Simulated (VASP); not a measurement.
# Na (Fd-3m) in VASP: further runs

The runs below take Na through single point, with LDA.

Program: VASP 6.6.1. These are calculated values, not measurements. Logs are shortened: lines on timing, memory, paths and dates and some standing lists are left out, and cuts for length are marked.

## Step 1: The cell of the first run

The structure is cubic, space group Fd-3m (No. 227). Conventional cell: a = 5.362 Å, b = 5.362 Å, c = 5.362 Å, α = 90.00°, β = 90.00°, γ = 90.00°. Na (site symmetry -43m) has 4 Na at 2.32 Å within 3.1 Å.

This isn't the form of Na at room conditions, which is bcc.

## Step 2: Single point, LDA (19.27 Å³/atom)

INCAR reads:

```
SYSTEM = Na
  PREC = Accurate
  ENCUT = 520
  EDIFF = 1E-6
  ISMEAR = -1
  SIGMA = 0.08
  LREAL = .False.
  LASPH = .True.
  NELM = 100
  ALGO = Normal
  ISIF = 2
  LWAVE = .False.
  LCHARG = .False.
  NBANDS = 14
```

KPOINTS reads:

```
Automatic mesh
0
Gamma
  10 10 10
  0 0 0
```

POSCAR reads:

```
Na
1.0
    0.0000000000      2.6812078519      2.6812078519
    2.6812078519      0.0000000000      2.6812078519
    2.6812078519      2.6812078519      0.0000000000
Na
2
Direct
   -0.1250000000     -0.1250000000     -0.1250000000
    0.1250000000      0.1250000000      0.1250000000
```

Potentials or basis: VASP PAW LDA potentials, release 64 (Na_pv).

Started as:

```
> cat potpaw_LDA.64/Na_pv/POTCAR > POTCAR
> mpirun -np 1 vasp_std > vasp.out
```

OUTCAR:

```text
SYSTEM = Na
   PREC = Accurate
   ENCUT = 520
   EDIFF = 1E-6
   ISMEAR = -1
   LREAL = .False.
   LASPH = .True.
   NELM = 100
   ISIF = 2

 ion  position               nearest neighbor table
   1  0.875  0.875  0.875-   2 2.32   2 2.32   2 2.32   2 2.32
   2  0.125  0.125  0.125-   1 2.32   1 2.32   1 2.32   1 2.32

  LATTYP: Found a face centered cubic cell.
 ALAT       =     5.3624157038

  Lattice vectors:

 A1 = (   0.0000000000,   2.6812078519,   2.6812078519)
 A2 = (   2.6812078519,   0.0000000000,   2.6812078519)
 A3 = (   2.6812078519,   2.6812078519,   0.0000000000)

Analysis of symmetry for initial positions (statically):
=====================================================================
 Subroutine PRICEL returns:
 Original cell was already a primitive cell.

 Routine SETGRP: Setting up the symmetry group for a
 face centered cubic supercell.

 Subroutine GETGRP returns: Found 48 space group operations
 (whereof 12 operations were pure point group operations)
 out of a pool of 48 trial point group operations.

The static configuration has the point symmetry D_3d.
 The point group associated with its full space group is O_h .

Analysis of symmetry for dynamics (positions and initial velocities):
=====================================================================
 Subroutine PRICEL returns:
 Original cell was already a primitive cell.

 Routine SETGRP: Setting up the symmetry group for a
 face centered cubic supercell.

 Subroutine GETGRP returns: Found 48 space group operations
 (whereof 12 operations were pure point group operations)
 out of a pool of 48 trial point group operations.

The dynamic configuration has the point symmetry D_3d.
 The point group associated with its full space group is O_h .

 Subroutine INISYM returns: Found 48 space group operations
 (whereof 12 operations are pure point group operations),
 and found     1 'primitive' translations

----------------------------------------------------------------------------------------

                                     Primitive cell

  volume of cell :      38.5497

  direct lattice vectors                    reciprocal lattice vectors
     0.000000000  2.681207852  2.681207852    -0.186483118  0.186483118  0.186483118
     2.681207852  0.000000000  2.681207852     0.186483118 -0.186483118  0.186483118
     2.681207852  2.681207852  0.000000000     0.186483118  0.186483118 -0.186483118

  length of vectors
     3.791800508  3.791800508  3.791800508     0.322998235  0.322998235  0.322998235

  position of ions in fractional coordinates (direct lattice)
     0.875000000  0.875000000  0.875000000
     0.125000000  0.125000000  0.125000000

  ion indices of the primitive-cell ions
   primitive index   ion index
                 1           1
                 2           2

----------------------------------------------------------------------------------------

 KPOINTS: Automatic mesh

Automatic generation of k-mesh.
 Grid dimensions read from file:
 generate k-points for:   10   10   10

 Generating k-lattice:

  Cartesian coordinates                     Fractional coordinates (reciprocal lattice)
    -0.018648312  0.018648312  0.018648312     0.100000000  0.000000000  0.000000000
     0.018648312 -0.018648312  0.018648312     0.000000000  0.100000000  0.000000000
     0.018648312  0.018648312 -0.018648312     0.000000000  0.000000000  0.100000000

  Length of vectors
     0.032299823  0.032299823  0.032299823

  Shift w.r.t. Gamma in fractional coordinates (k-lattice)
     0.000000000  0.000000000  0.000000000

 Subroutine IBZKPT returns following result:
 ===========================================

 Found     47 irreducible k-points:

 Following reciprocal coordinates:
            Coordinates               Weight
  0.000000  0.000000  0.000000      1.000000
  0.100000  0.000000  0.000000      8.000000
  0.200000  0.000000  0.000000      8.000000
  0.300000  0.000000  0.000000      8.000000
  0.400000  0.000000  0.000000      8.000000
  0.500000  0.000000  0.000000      4.000000
[... 16 lines left out ...]
  0.300000  0.300000  0.000000      6.000000
  0.400000  0.300000  0.000000     24.000000
 [... further k-points ...]
   k-points           NKPTS =     47   k-points in BZ     NKDIM =     47   number of bands    NBANDS=     14
   number of dos      NEDOS =    301   number of ions     NIONS =      2
   total plane-waves  NPLWV =  21952
   dimension x,y,z NGX =    28 NGY =   28 NGZ =   28
   dimension x,y,z NGXF=    56 NGYF=   56 NGZF=   56
   ions per type =               2
   NGX,Y,Z   is equivalent  to a cutoff of  12.28, 12.28, 12.28 a.u.
   NGXF,Y,Z  is equivalent  to a cutoff of  24.55, 24.55, 24.55 a.u.
 SYSTEM =  Na
   PREC   = accura    normal or accurate (medium, high low for compatibility)
   ISTART =      0    job   : 0-new  1-cont  2-samecut
   ICHARG =      2    charge: 1-file 2-atom 10-const
   ISPIN  =      1    spin polarized calculation?
   LNONCOLLINEAR =      F non collinear calculations
   LSORBIT =      F    spin-orbit coupling
   LASPH  =      T    aspherical Exc in radial PAW
   ENCUT  =  520.0 eV  38.22 Ry    6.18 a.u.   7.05  7.05  7.05*2*pi/ulx,y,z
   NELM   =    100;   NELMIN=  2; NELMDL= -5     # of ELM steps
   EDIFF  = 0.1E-05   stopping-criterion for ELM
   LREAL  =      F    real-space projection
   EDIFFG = 0.1E-04   stopping-criterion for IOM
   NSW    =      0    number of steps for IOM
   IBRION =     -1    ionic relax: 0-MD 1-quasi-New 2-CG
   NFREE  =      0    steps in history (QN), initial steepest desc. (CG)
   ISIF   =      2    stress and relaxation
   ISYM   =      2    0-nonsym 1-usesym 2-fastsym
   POTIM  = 0.5000    time-step for ionic-motion
   TEBEG  =    0.0;   TEEND  =   0.0 temperature during run
   PSTRESS=    0.0 pullay stress
   NELECT =      14.0000    total number of electrons
   NUPDOWN=      -1.0000    fix difference up-down
   EMIN   =  10.00;   EMAX   =-10.00  energy-range for DOS
   EFERMI =   0.00;   METHOD = LEGACY
   ISMEAR =    -1;   SIGMA  =   0.08  broadening in eV -4-tet -1-fermi 0-gaus
   EFERMI_NEDOS =   21; number of points for ismear=-14 and -15
   IALGO  =     38    algorithm
   IMIX   =      4    mixing-type and parameters
     AMIX     =   0.40;   BMIX     =  1.00
     AMIX_MAG =   1.60;   BMIX_MAG =  1.00
  volume/ion in A,a.u.               =      19.27       130.07
  Fermi-wavevector in a.u.,A,eV,Ry     =   1.168002  2.207204 18.561467  1.364229
  Thomas-Fermi vector in A             =   2.304495
   LORBIT       =      0    0 simple, 1 ext, 2 COOP (PROOUT), +10 PAW based schemes
   GGA     = CA    functional components
   LHFCALC =     F    Hartree Fock is set to
   AEXX    =    0.0000 exact exchange contribution
   IVDW    =     0    specifies the selected vdW correction
   LEPSILON=     F    determine dielectric tensor
   LRPA    =     F    only Hartree local field effects (RPA)
 non-spin polarized calculation
  energy-cutoff  :      520.00
  volume of cell :       38.55
 maximum number of plane-waves:      1056
   NGX = 15   NGY = 15   NGZ = 15

 number of electron      13.9999987 magnetization

 Free energy of the ion-electron system (eV)
  ---------------------------------------------------
  ext. energy  EPLUGINS =         0.00000000
  ---------------------------------------------------
  free energy    TOTEN  =        -0.76354361 eV

  energy without entropy =       -0.75205084  energy(sigma->0) =       -0.75779723

 E-fermi :   3.1022     XC(G=0):  -8.8741

 val. band max:        3.0264465885   @ k =  -0.3000   0.4000   0.1000
 cond. band min:       3.1586262362   @ k =  -0.3000   0.4000   0.2000
 fundamental gap:      0.1321796476
 Fermi energy:         3.1022477715

 k-point     1 :       0.0000    0.0000    0.0000
  band No.  band energies     occupation
      1     -23.5066      2.00000
      2     -23.5066      2.00000
      3     -23.5066      2.00000
      4     -23.0189      2.00000
      5     -23.0189      2.00000
      6     -23.0189      2.00000
      7      -1.9353      2.00000
      8      11.6794      0.00000
      9      11.6794      0.00000
     10      11.6794      0.00000
     11      11.8496      0.00000
     12      11.8496      0.00000
     13      11.8496      0.00000
     14      14.2876      0.00000

 k-point     2 :       0.1000    0.0000    0.0000
  band No.  band energies     occupation
      1     -23.5150      2.00000
      2     -23.5150      2.00000
      3     -23.5117      2.00000
      4     -23.0193      2.00000
      5     -23.0110      2.00000
      6     -23.0110      2.00000
      7      -1.7667      2.00000
      8       9.7779      0.00000
      9      11.0511      0.00000
     10      11.0511      0.00000
     11      12.7020      0.00000
     12      12.7020      0.00000
     13      12.7339      0.00000
     14      13.8012      0.00000

 k-point     3 :       0.2000    0.0000    0.0000
  band No.  band energies     occupation
      1     -23.5358      2.00000
      2     -23.5358      2.00000
      3     -23.5261      2.00000
      4     -23.0190      2.00000
      5     -22.9913      2.00000
      6     -22.9913      2.00000
      7      -1.2674      2.00000
      8       7.6109      0.00000
      9      10.5621      0.00000
     10      10.5621      0.00000
     11      12.7244      0.00000
     12      12.8689      0.00000
     13      12.8689      0.00000
     14      13.9157      0.00000

 k-point     4 :       0.3000    0.0000    0.0000
  band No.  band energies     occupation
      1     -23.5596      2.00000
      2     -23.5596      2.00000
      3     -23.5458      2.00000
      4     -23.0164      2.00000
      5     -22.9690      2.00000
      6     -22.9690      2.00000
      7      -0.4554      2.00000
      8       5.5593      0.00000
      9      10.2715      0.00000
     10      10.2715      0.00000
     11      12.0765      0.00000
     12      12.0765      0.00000
     13      12.5945      0.00000
     14      15.2324      0.00000

 k-point     5 :       0.4000    0.0000    0.0000
  band No.  band energies     occupation
      1     -23.5776      2.00000
      2     -23.5776      2.00000
      3     -23.5631      2.00000
      4     -23.0128      2.00000
      5     -22.9523      2.00000
      6     -22.9522      2.00000
      7       0.6399      2.00000
      8       3.7140      0.00095
      9      10.1461      0.00000
     10      10.1461      0.00000
     11      11.5278      0.00000
[... 276 lines left out ...]
 k-point    22 :      -0.2000    0.2000    0.0000
  band No.  band energies     occupation
      1     -23.6241      2.00000
      2     -23.5601      2.00000
      3     -23.4872      2.00000
      4     -23.0658      2.00000
      5     -22.9682      2.00000
      6     -22.9210      2.00000
      7      -0.1909      2.00000
      8       6.5855      0.00000
      9       6.7986      0.00000
     10      10.4181      0.00000
     11      11.9227      0.00000
     12      13.0867      0.00000
     13      13.1786      0.00000
     14      14.9478      0.00000

 k-point    23 :       0.3000    0.3000    0.0000
  band No.  band energies     occupation
      1     -23.6183      2.00000
      2     -23.6183      2.00000
      3     -23.4208      2.00000
      4     -23.1428      2.00000
      5     -22.9165      2.00000
      6     -22.9165      2.00000
      7       0.0179      2.00000
      8       7.2290      0.00000
      9       8.4059      0.00000
     10       8.4059      0.00000
     11       9.3509      0.00000
     12       9.7514      0.00000
     13      16.1445      0.00000
     14      17.8122      0.00000

 k-point    24 :       0.4000    0.3000    0.0000
  band No.  band energies     occupation
      1     -23.6437      2.00000
      2     -23.6353      2.00000
      3     -23.3961      2.00000
      4     -23.1728      2.00000
      5     -22.9010      2.00000
      6     -22.8968      2.00000
      7       0.7905      2.00000
      8       6.0578      0.00000
      9       7.0708      0.00000
     10       8.2087      0.00000
     11       9.2581      0.00000
     12      10.5462      0.00000
     13      16.0795      0.00000
     14      18.3747      0.00000

 [... further k-points ...]

------------------------ aborting loop because EDIFF is reached ----------------------------------------

  FORCE on cell =-STRESS in cart. coord.  units (eV):
  Direction    XX          YY          ZZ          XY          YZ          ZX
  --------------------------------------------------------------------------------------
  -------------------------------------------------------------------------------------
  Total        3.9402844      3.9402844      3.9402844     -0.0000000      0.0000000     -0.0000000
  in kB      163.7633494    163.7633494    163.7633494     -0.0000000      0.0000000     -0.0000000
  external PRESSURE =     163.7633494 kB  Pullay stress =       0.0000000 kB

 VOLUME and BASIS-vectors are now :
 -----------------------------------------------------------------------------
  energy-cutoff  :      520.00
  volume of cell :       38.55
      direct lattice vectors                 reciprocal lattice vectors
     0.000000000  2.681207852  2.681207852    -0.186483118  0.186483118  0.186483118
     2.681207852  0.000000000  2.681207852     0.186483118 -0.186483118  0.186483118
     2.681207852  2.681207852  0.000000000     0.186483118  0.186483118 -0.186483118

 POSITION                                       TOTAL-FORCE (eV/Angst)
 -----------------------------------------------------------------------------------
      4.69211      4.69211      4.69211        -0.000000      0.000000     -0.000000
      0.67030      0.67030      0.67030         0.000000     -0.000000      0.000000
 -----------------------------------------------------------------------------------
    total drift:                                0.000000      0.000000     -0.000000

  FREE ENERGIE OF THE ION-ELECTRON SYSTEM (eV)
  ---------------------------------------------------
  free  energy   TOTEN  =        -0.7635436065 eV

  energy  without entropy=       -0.7520508436  energy(sigma->0) =       -0.75779723
```

Wall time 14 s (1 thread of Intel Xeon Platinum 8275CL at 3.00GHz (Skylake/Cascade Lake), shared host); peak memory 0.14 GiB.

Results:

```
Free energy            : -0.7635 eV
Pressure               : 16.4 GPa
Band gap on the k mesh : zero (bands 7 and 8 overlap by 1.39 eV)
```

Caveat: the cell stands under pressure.

## Step 3: Single point, LDA (19.27 Å³/atom)

INCAR reads:

```
SYSTEM = Na
ALGO = Normal
EDIFF = 1E-6
ENCUT = 520
GGA = CA
ISIF = 2
ISMEAR = -1
LASPH = .TRUE.
LCHARG = .FALSE.
LREAL = .FALSE.
LWAVE = .FALSE.
NBANDS = 14
NELM = 100
PREC = Accurate
SIGMA = 0.08
```

KPOINTS reads:

```
k-points
0
G
  10 10 10
  0 0 0
```

POSCAR is that of step 2.

Potentials or basis: VASP PAW LDA potentials, release 64 (Na_pv).

Started as:

```
> cat potpaw_LDA.64/Na_pv/POTCAR > POTCAR
> mpirun -np 1 vasp_std > vasp.out
```

Wall time 14 s (1 thread of Intel Xeon Platinum 8275CL at 3.00GHz (Skylake/Cascade Lake), shared host); peak memory 0.14 GiB.

It converged, with:

```
Free energy            : -0.7635 eV
Pressure               : 16.4 GPa
Band gap on the k mesh : zero (bands 7 and 8 overlap by 1.39 eV)
```

Levels at points of the mesh, in eV from the Fermi level:
```tsv
k point	band 3	band 4	band 5	band 6	band 7	band 8	band 9	band 10	band 11	band 12
(0.00, 0.00, 0.00)	-26.61	-26.12	-26.12	-26.12	-5.04	8.58	8.58	8.58	8.75	8.75
(0.50, 0.00, 0.00)	-26.67	-26.11	-26.05	-26.05	-1.36	-0.74	7.02	7.02	8.22	8.22
(0.50, 0.50, 0.00)	-26.39	-26.39	-25.98	-25.98	0.06	0.06	4.69	4.69	5.53	5.53
```

Caveat: the cell stands under pressure.

## Step 4: Single point, LDA (19.27 Å³/atom)

INCAR reads:

```
PREC     = Accurate       # precision mode
ENCUT    = 520            # plane-wave cutoff, eV
EDIFF    = 1E-7           # SCF threshold, eV
ISMEAR   = -1             # smearing method
SIGMA    = 0.08           # smearing width, eV
LREAL    = F              # projectors in reciprocal space
LASPH    = T              # aspherical terms in the spheres
NELM     = 100            # most SCF steps
ALGO     = Normal         # electronic algorithm
ISIF     = 2              # what is computed and relaxed
LWAVE    = F              # write WAVECAR
LCHARG   = F              # write CHGCAR
NBANDS   = 14             # bands
```

KPOINTS reads:

```
Automatic mesh
0
Gamma
  10 10 10
```

POSCAR is that of step 3.

Started as:

```
> cat potpaw_LDA.64/Na_pv/POTCAR > POTCAR
> mpirun -np 1 vasp_std > vasp.out
```

Run time: 15 s. Hardware: 1 thread of Intel Xeon Platinum 8275CL at 3.00GHz (Skylake/Cascade Lake), shared host; peak memory 0.14 GiB.

It converged, with:

- Free energy: -0.7635 eV
- Pressure: 16.4 GPa
- Band gap on the k mesh: zero (bands 7 and 8 overlap by 1.39 eV)

Levels at points of the mesh, in eV from the Fermi level:
```csv
k point,band 3,band 4,band 5,band 6,band 7,band 8,band 9,band 10,band 11,band 12
"(0.00, 0.00, 0.00)",-26.61,-26.12,-26.12,-26.12,-5.04,8.58,8.58,8.58,8.75,8.75
"(0.50, 0.00, 0.00)",-26.67,-26.11,-26.05,-26.05,-1.36,-0.75,7.02,7.02,8.22,8.22
"(0.50, 0.50, 0.00)",-26.39,-26.39,-25.98,-25.98,0.06,0.06,4.69,4.69,5.53,5.53
```

Caveat: the cell stands under pressure.

(Part 1 of 2 ends here.)

The gap in the log of VASP goes by the Fermi energy; the results here count the filled bands.